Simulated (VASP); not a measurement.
# Pb8S7O (a cell with a defect) in VASP: single point with r2SCAN

Aim: the single point of Pb8S7O (a cell with a defect) with r2SCAN.

Program: VASP 6.6.1. These are calculated values, not measurements. Logs are shortened: lines on timing, memory, paths and dates and some standing lists are left out, and cuts for length are marked.

### Step 1. The cell of the first run

The cell holds a defect, 16 atoms: a = 8.388 Å, b = 8.388 Å, c = 8.388 Å, α = 60.00°, β = 60.00°, γ = 60.00°.

### Step 2. Single point, r2SCAN

The input, POSCAR:

```
Pb8S7O
1.0
    0.0000000000      5.9315000000      5.9315000000
    5.9315000000      0.0000000000      5.9315000000
    5.9315000000      5.9315000000      0.0000000000
Pb O S
8 1 7
Direct
    0.0000000000      0.0000000000      0.0000000000
    0.0124257372      0.0124257372      0.4875742628
    0.0124257372      0.4875742628      0.0124257372
    0.0124257372      0.4875742628      0.4875742628
    0.4875742628      0.0124257372      0.0124257372
    0.4875742628      0.0124257372      0.4875742628
    0.4875742628      0.4875742628      0.0124257372
    0.5000000000      0.5000000000      0.5000000000
    0.2500000000      0.2500000000      0.2500000000
    0.2500000000      0.2500000000      0.7500000000
    0.2500000000      0.7500000000      0.2500000000
    0.2500000000      0.7500000000      0.7500000000
    0.7500000000      0.2500000000      0.2500000000
    0.7500000000      0.2500000000      0.7500000000
    0.7500000000      0.7500000000      0.2500000000
    0.7500000000      0.7500000000      0.7500000000
```

The input, INCAR.step1:

```
  PREC = Accurate
  ENCUT = 580
  ISMEAR = 0
  SIGMA = 0.05
  LREAL = False
  LASPH = True
  NELM = 120
  NBANDS = 94
  GGA = PE
  ALGO = Normal
  EDIFF = 1E-5
  LWAVE = True
  LCHARG = False
  GGA_COMPAT = False
```

The input, INCAR.step2:

```
  PREC = Accurate
  ENCUT = 580
  EDIFF = 1E-6
  ISMEAR = 0
  SIGMA = 0.05
  LREAL = False
  LASPH = True
  NELM = 120
  ALGO = Normal
  ISIF = 2
  LWAVE = False
  LCHARG = False
  METAGGA = R2SCAN
  LMIXTAU = True
  NBANDS = 94
  ISTART = 1
  GGA_COMPAT = False
```

The input, KPOINTS:

```
Automatic mesh
0
Gamma
  2 2 2
```

Potentials or basis: VASP PAW PBE potentials, release 64 (Pb_d, O, S).

The run is started by

```console
$ cat potpaw_PBE.64/Pb_d/POTCAR potpaw_PBE.64/O/POTCAR potpaw_PBE.64/S/POTCAR > POTCAR
$ cp INCAR.step1 INCAR
$ mpirun -np 1 vasp_std > vasp.out
$ cp INCAR.step2 INCAR
$ mpirun -np 1 vasp_std > vasp.out
```

OUTCAR:

```text
PREC = Accurate
   ENCUT = 580
   EDIFF = 1E-6
   ISMEAR = 0
   LREAL = False
   LASPH = True
   NELM = 120
   ISIF = 2
   METAGGA = R2SCAN
   ISTART = 1

 ion  position               nearest neighbor table
   1  0.000  0.000  0.000-  10 2.97  11 2.97  12 2.97  13 2.97  14 2.97  15 2.97
   2  0.012  0.012  0.488-   9 2.82  11 2.97  12 2.97  13 2.97  14 2.97  16 3.11   5 3.99   6 3.99
                             3 3.99   4 3.99
   3  0.012  0.488  0.012-   9 2.82  10 2.97  12 2.97  13 2.97  15 2.97  16 3.11   5 3.99   7 3.99
                             2 3.99   4 3.99
   4  0.012  0.488  0.488-   9 2.82  10 2.97  11 2.97  14 2.97  15 2.97  16 3.11   6 3.99   7 3.99
                             2 3.99   3 3.99
   5  0.488  0.012  0.012-   9 2.82  10 2.97  11 2.97  14 2.97  15 2.97  16 3.11   6 3.99   7 3.99
                             2 3.99   3 3.99
   6  0.488  0.012  0.488-   9 2.82  10 2.97  12 2.97  13 2.97  15 2.97  16 3.11   5 3.99   7 3.99
                             2 3.99   4 3.99
   7  0.488  0.488  0.012-   9 2.82  11 2.97  12 2.97  13 2.97  14 2.97  16 3.11   5 3.99   6 3.99
                             3 3.99   4 3.99
   8  0.500  0.500  0.500-  10 2.97  11 2.97  12 2.97  13 2.97  14 2.97  15 2.97
   9  0.250  0.250  0.250-   2 2.82   3 2.82   4 2.82   5 2.82   6 2.82   7 2.82
  10  0.250  0.250  0.750-   1 2.97   8 2.97   4 2.97   5 2.97   6 2.97   3 2.97
  11  0.250  0.750  0.250-   1 2.97   8 2.97   4 2.97   5 2.97   7 2.97   2 2.97
  12  0.250  0.750  0.750-   1 2.97   8 2.97   3 2.97   6 2.97   7 2.97   2 2.97
  13  0.750  0.250  0.250-   1 2.97   8 2.97   3 2.97   6 2.97   7 2.97   2 2.97
  14  0.750  0.250  0.750-   1 2.97   8 2.97   4 2.97   5 2.97   7 2.97   2 2.97
  15  0.750  0.750  0.250-   1 2.97   8 2.97   4 2.97   5 2.97   6 2.97   3 2.97
  16  0.750  0.750  0.750-   2 3.11   3 3.11   4 3.11   5 3.11   6 3.11   7 3.11

  LATTYP: Found a face centered cubic cell.
 ALAT       =    11.8630000000

  Lattice vectors:

 A1 = (   0.0000000000,   5.9315000000,   5.9315000000)
 A2 = (   5.9315000000,   0.0000000000,   5.9315000000)
 A3 = (   5.9315000000,   5.9315000000,   0.0000000000)

Analysis of symmetry for initial positions (statically):
=====================================================================
 Subroutine PRICEL returns:
 Original cell was already a primitive cell.

 Routine SETGRP: Setting up the symmetry group for a
 face centered cubic supercell.

 Subroutine GETGRP returns: Found 48 space group operations
 (whereof 24 operations were pure point group operations)
 out of a pool of 48 trial point group operations.

The static configuration has the point symmetry T_d .
 The point group associated with its full space group is O_h .

Analysis of symmetry for dynamics (positions and initial velocities):
=====================================================================
 Subroutine PRICEL returns:
[... 129 lines left out ...]
   EMIN   =  10.00;   EMAX   =-10.00  energy-range for DOS
   EFERMI =   0.00;   METHOD = LEGACY
   ISMEAR =     0;   SIGMA  =   0.05  broadening in eV -4-tet -1-fermi 0-gaus
   EFERMI_NEDOS =   21; number of points for ismear=-14 and -15
   IALGO  =     38    algorithm
   IMIX   =      4    mixing-type and parameters
     AMIX     =   0.40;   BMIX     =  1.00
     AMIX_MAG =   1.60;   BMIX_MAG =  1.00
  volume/ion in A,a.u.               =      26.09       176.04
  Fermi-wavevector in a.u.,A,eV,Ry     =   1.189251  2.247359 19.242973  1.414319
  Thomas-Fermi vector in A             =   2.325363
   LORBIT       =      0    0 simple, 1 ext, 2 COOP (PROOUT), +10 PAW based schemes
   METAGGA = R2SCAN    functional components
   LHFCALC =     F    Hartree Fock is set to
   AEXX    =    0.0000 exact exchange contribution
   IVDW    =     0    specifies the selected vdW correction
   LEPSILON=     F    determine dielectric tensor
   LRPA    =     F    only Hartree local field effects (RPA)
 non-spin polarized calculation
 Gauss-broadening in eV      SIGMA  =   0.05
  energy-cutoff  :      580.00
  volume of cell :      417.37
 maximum number of plane-waves:     13323
 NGX is ok and might be reduce to    70
   NGX = 33   NGY = 33   NGZ = 33

 number of electron     160.0000009 magnetization

 Free energy of the ion-electron system (eV)
  ---------------------------------------------------
  ext. energy  EPLUGINS =         0.00000000
  ---------------------------------------------------
  free energy    TOTEN  =      -522.65746059 eV

  energy without entropy =     -522.65333027  energy(sigma->0) =     -522.65539543

 E-fermi :   5.3886     XC(G=0): -10.1401

 val. band max:        5.3520290950   @ k =   0.0000   0.0000   0.0000
 cond. band min:       5.4251733260   @ k =   0.0000   0.0000   0.0000
 fundamental gap:      0.0731442310
 Fermi energy:         5.3886012108

 k-point     1 :       0.0000    0.0000    0.0000
  band No.  band energies     occupation
      1     -12.5982      2.00000
      2     -12.2995      2.00000
      3     -12.2995      2.00000
      4     -12.1738      2.00000
      5     -12.1738      2.00000
      6     -12.1738      2.00000
[... 274 lines left out ...]
     91       8.3848      0.00000
     92       8.7688      0.00000
 [bands above 92 left out]

------------------------ aborting loop because EDIFF is reached ----------------------------------------

  FORCE on cell =-STRESS in cart. coord.  units (eV):
  Direction    XX          YY          ZZ          XY          YZ          ZX
  --------------------------------------------------------------------------------------
  -------------------------------------------------------------------------------------
  Total       -3.1422394     -3.1422394     -3.1422394      0.0000000      0.0000000      0.0000000
  in kB      -12.0621926    -12.0621926    -12.0621926      0.0000000      0.0000000      0.0000000
  external PRESSURE =     -12.0621926 kB  Pullay stress =       0.0000000 kB

 VOLUME and BASIS-vectors are now :
 -----------------------------------------------------------------------------
  energy-cutoff  :      580.00
  volume of cell :      417.37
      direct lattice vectors                 reciprocal lattice vectors
     0.000000000  5.931500000  5.931500000    -0.084295709  0.084295709  0.084295709
     5.931500000  0.000000000  5.931500000     0.084295709 -0.084295709  0.084295709
     5.931500000  5.931500000  0.000000000     0.084295709  0.084295709 -0.084295709

 POSITION                                       TOTAL-FORCE (eV/Angst)
 -----------------------------------------------------------------------------------
      0.00000      0.00000      0.00000        -0.000000     -0.000000     -0.000000
      2.96575      2.96575      0.14741        -0.000000     -0.000000     -0.023731
      2.96575      0.14741      2.96575        -0.000000     -0.023731     -0.000000
      5.78409      2.96575      2.96575         0.023731     -0.000000     -0.000000
      0.14741      2.96575      2.96575        -0.023731     -0.000000     -0.000000
      2.96575      5.78409      2.96575        -0.000000      0.023731     -0.000000
[... 8 lines left out ...]
      5.93150      5.93150      8.89725        -0.000000     -0.000000     -0.000000
      8.89725      8.89725      8.89725        -0.000000     -0.000000     -0.000000
 -----------------------------------------------------------------------------------
    total drift:                                0.000000      0.000000      0.000000

  FREE ENERGIE OF THE ION-ELECTRON SYSTEM (eV)
  ---------------------------------------------------
  free  energy   TOTEN  =      -522.6574605892 eV

  energy  without entropy=     -522.6533302650  energy(sigma->0) =     -522.65539543
```

OUTCAR.step1:

```text
PREC = Accurate
   ENCUT = 580
   ISMEAR = 0
   LREAL = False
   LASPH = True
[... 538 lines left out ...]
      0.14741      2.96575      2.96575        -0.081944     -0.000000      0.000000
      2.96575      5.78409      2.96575        -0.000000      0.081944      0.000000
[... 8 lines left out ...]
      5.93150      5.93150      8.89725        -0.000000     -0.000000     -0.000000
      8.89725      8.89725      8.89725        -0.000000     -0.000000      0.000000
 -----------------------------------------------------------------------------------
    total drift:                                0.000000      0.000000      0.000000

  FREE ENERGIE OF THE ION-ELECTRON SYSTEM (eV)
  ---------------------------------------------------
  free  energy   TOTEN  =       -70.9822684476 eV

  energy  without entropy=      -70.9754029633  energy(sigma->0) =      -70.97883571
```

OSZICAR.step1:

```text
N       E                     dE             d eps       ncg     rms          rms(c)
DAV:   1     0.211097466922E+04    0.21110E+04   -0.75635E+04   564   0.199E+03
DAV:   2     0.296660515145E+03   -0.18143E+04   -0.17739E+04   564   0.539E+02
DAV:   3    -0.418573635530E+02   -0.33852E+03   -0.31964E+03   694   0.253E+02
DAV:   4    -0.761028924385E+02   -0.34246E+02   -0.33214E+02   728   0.729E+01
DAV:   5    -0.772254276234E+02   -0.11225E+01   -0.11147E+01   672   0.133E+01    0.159E+01
DAV:   6    -0.718040454913E+02    0.54214E+01   -0.26567E+01   770   0.174E+01    0.126E+01
DAV:   7    -0.711652758036E+02    0.63877E+00   -0.64837E+00   732   0.732E+00    0.681E+00
DAV:   8    -0.709569662056E+02    0.20831E+00   -0.11825E+00   784   0.427E+00    0.330E+00
DAV:   9    -0.710118408987E+02   -0.54875E-01   -0.55786E-01   832   0.324E+00    0.163E+00
DAV:  10    -0.709780912054E+02    0.33750E-01   -0.12151E-01   776   0.161E+00    0.398E-01
DAV:  11    -0.709808086258E+02   -0.27174E-02   -0.20833E-02   680   0.446E-01    0.271E-01
DAV:  12    -0.709823461544E+02   -0.15375E-02   -0.39432E-03   808   0.226E-01    0.161E-01
DAV:  13    -0.709822711686E+02    0.74986E-04   -0.65417E-04   680   0.120E-01    0.558E-02
DAV:  14    -0.709822696615E+02    0.15071E-05   -0.15728E-04   648   0.408E-02    0.318E-02
DAV:  15    -0.709822684476E+02    0.12139E-05   -0.22985E-05   480   0.192E-02
   1 F= -.70982268E+02 E0= -.70978836E+02  d E =-.686548E-02
```

Run time: 8.8 min. Hardware: 1 thread of Intel Xeon 6975P-C (Granite Rapids), shared host; peak memory 0.82 GiB.

Results:

| Quantity | Value |
| --- | --- |
| Free energy | -522.6575 eV |
| Pressure | -1.2 GPa |
| Largest force | 0.024 eV/Å |
| Band gap on the k mesh | 0.07 eV |

Forces on the atoms (eV/Å):
```
Pb   0.000  0.000  0.000
Pb   0.000  0.000 -0.024
Pb   0.000 -0.024  0.000
Pb   0.024  0.000  0.000
Pb  -0.024  0.000  0.000
Pb   0.000  0.024  0.000
Pb   0.000  0.000  0.024
Pb   0.000  0.000  0.000
O    0.000  0.000  0.000
S    0.000  0.000  0.000
S    0.000  0.000  0.000
S    0.000  0.000  0.000
S    0.000  0.000  0.000
S    0.000  0.000  0.000
S    0.000  0.000  0.000
S    0.000  0.000  0.000
```

Levels at points of the mesh, in eV from the valence-band top:
```tsv
k point	band 76	band 77	band 78	band 79	band 80	band 81	band 82	band 83	band 84	band 85
(0.00, 0.00, 0.00)	-1.64	-0.17	-0.17	-0.17	0.00	0.07	0.70	0.70	0.70	2.22
(0.50, 0.00, 0.00)	-2.03	-1.83	-1.83	-1.41	-1.22	2.26	2.36	2.71	2.91	3.11
(0.50, 0.50, 0.00)	-1.10	-0.91	-0.91	-0.82	-0.73	0.95	1.52	1.52	1.81	2.22
```

Caveat: the k points lie up to 0.46 Å⁻¹ apart; the PAW data sets were made with another functional, which shifts forces and pressure a little; spin-orbit coupling is left out, which moves the levels of the heavy elements.
